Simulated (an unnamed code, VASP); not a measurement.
## One calculation of SiSnTeSe3, two programs

INCAR

```
SYSTEM = SiSnTeSe3
  PREC = Accurate
  ENCUT = 600
  EDIFF = 1E-7
  ISMEAR = 0
  SIGMA = 0.1
  LREAL = .FALSE.
  LASPH = .TRUE.
  NELM = 60
  ALGO = Fast
  ISIF = 3
  LWAVE = .FALSE.
  LCHARG = .FALSE.
  GGA = PE
  IBRION = 2
  NSW = 100
  EDIFFG = -0.01
```

The input KPOINTS:

```
regular mesh
0
G
  6 6 8
  0 0 0
```

The input POSCAR:

```
SiSnTeSe3
1.0
    7.2910118581      0.0000000000      0.0000000000
   -3.6455059290      6.3142014884      0.0000000000
    0.0000000000      0.0000000000      5.0986296998
Si Sn Te Se
1 1 1 3
Direct
    0.0000000000      0.0000000000      0.0000000000
    0.3333333333      0.6666666667      0.5000000000
    0.0000000000      0.0000000000      0.5000000000
    0.5358967032      0.4641032968      0.5000000000
    0.5358967032      0.0717934063      0.5000000000
    0.9282065937      0.4641032968      0.5000000000
```

Input for the unnamed code:

```yaml
crystal:
  lattice:
    - [7.2910118581, 0.0, 0.0]
    - [-3.645505929, 6.3142014884, 0.0]
    - [0.0, 0.0, 5.0986296998]
  atoms:
    - { symbol: Si, position: [0.0, 0.0, 0.0] }
    - { symbol: Sn, position: [0.3333333333, 0.6666666667, 0.5] }
    - { symbol: Te, position: [0.0, 0.0, 0.5] }
    - { symbol: Se, position: [0.5358967032, 0.4641032968, 0.5] }
    - { symbol: Se, position: [0.5358967032, 0.0717934063, 0.5] }
    - { symbol: Se, position: [0.9282065937, 0.4641032968, 0.5] }
basis:
  ecutwfc: 420
kpoints:
  mp_grid: { grid: [6, 6, 8] }
hamiltonian:
  xc: pbe
scf:
  occupations: { method: gaussian, width: 0.1 }
output:
  forces: true
  stress: true
  eigenvalues: true
  write_density: true
  write_potential: true
  elf: true
  volumetric_format: npy
relax:
  adjacent_minimum: "off"
  f_tol: 0.01
  max_steps: 80
  cell: { stress_tol: 0.05 }
```

Alike in both runs: task relaxation of cell and atoms; functional PBE; k mesh 6 × 6 × 8; occupations gaussian, width 0.1 eV; no spin polarisation.

```csv
,VASP,unnamed code
version,VASP 6.6.1,unnamed code
potentials or method,"VASP PAW PBE potentials, release 64 (Si, Sn_d, Te, Se)","scalar-relativistic, plane waves, PAW"
plane-wave cutoff (eV),600,420
valence electrons in the cell,42,82
```

The unnamed code gave:

```
gap on the k mesh at the Fermi level, each at its own relaxed structure (eV)  : none
relaxed volume (Å³/atom)                                                      : 40.38
relaxed length of the cell vector where the two differ most in proportion (Å) : 5.261
```

Question: What did VASP give for the same quantities?

Answer: gap on the k mesh at the Fermi level, each at its own relaxed structure (eV): none; relaxed volume (Å³/atom): 40.36; relaxed length of the cell vector where the two differ most in proportion (Å): 5.259.

A gap of «none» marks a metal or a gap that the smearing closes. VASP's potentials hold 42 valence electrons a cell and the unnamed code's 82, so a difference there can come from the potentials and not from the codes.

Neither program's run includes spin-orbit coupling.

Cost of the runs:

- unnamed code: 258 s of wall time on 1 thread of an Arm Neoverse V1, started by `dft run input.yaml --threads 1 --pin off --max-ram 2560MiB --backend cpu --events-out ev --progress --plain --runs-dir out`.

Each run was timed once on a host shared with other jobs, which can slow it. The unnamed code's time covers its whole relaxation, of 5 steps. The unnamed code was a development build.
